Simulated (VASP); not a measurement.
## SrRh: single point with PBE

SrRh:

```
Sr Rh
1.0
     0.00000    2.99273    2.99273
     2.99273    0.00000    2.99273
     2.99273    2.99273    0.00000
Sr Rh
1 1
Direct
  0.00000 0.00000 0.00000
  0.50000 0.50000 0.50000
```

The cell was generated, and may not be a known phase.

```json
{
  "Program": "VASP 6.6.1",
  "Task": "single point",
  "Functional": "PBE",
  "Potentials or basis": "VASP PAW PBE potentials, release 64 (Sr_sv, Rh_pv)",
  "Cutoff": "500 eV",
  "k mesh": "6 × 6 × 6",
  "Occupations": "gaussian, width 0.1 eV",
  "Spin": "collinear spin, ferromagnetic start",
  "Starting moments": "[0.0, 1.0] μB"
}
```

```json
{
  "Pressure": "0.3 GPa",
  "Net moment": "0.00 μB per cell",
  "Valence electrons inside the program's atomic spheres": "Sr 8.08; Rh 13.87"
}
```

Levels at points of the mesh, in eV from the Fermi level:
Spin up:
```tsv
k point	band 9	band 10	band 11	band 12	band 13	band 14	band 15	band 16	band 17	band 18
(0.00, 0.00, 0.00)	-1.35	-1.35	-1.26	-1.26	-1.26	5.76	5.76	5.76	7.76	7.76
(0.50, 0.00, 0.00)	-0.64	-0.64	-0.31	-0.29	-0.29	1.12	3.13	3.13	6.54	6.54
(0.50, 0.50, 0.00)	-1.35	-0.99	-0.28	-0.22	-0.22	1.83	4.59	5.77	5.77	7.26
```
Spin down:
```tsv
k point	band 9	band 10	band 11	band 12	band 13	band 14	band 15	band 16	band 17	band 18
(0.00, 0.00, 0.00)	-1.35	-1.35	-1.26	-1.26	-1.26	5.76	5.76	5.76	7.76	7.76
(0.50, 0.00, 0.00)	-0.64	-0.64	-0.31	-0.29	-0.29	1.12	3.13	3.13	6.54	6.54
(0.50, 0.50, 0.00)	-1.34	-0.99	-0.28	-0.22	-0.22	1.83	4.59	5.77	5.77	7.26
```

Run time: 33 s on 1 thread of Intel Xeon 8481C (shared host), peak memory 0.21 GiB.
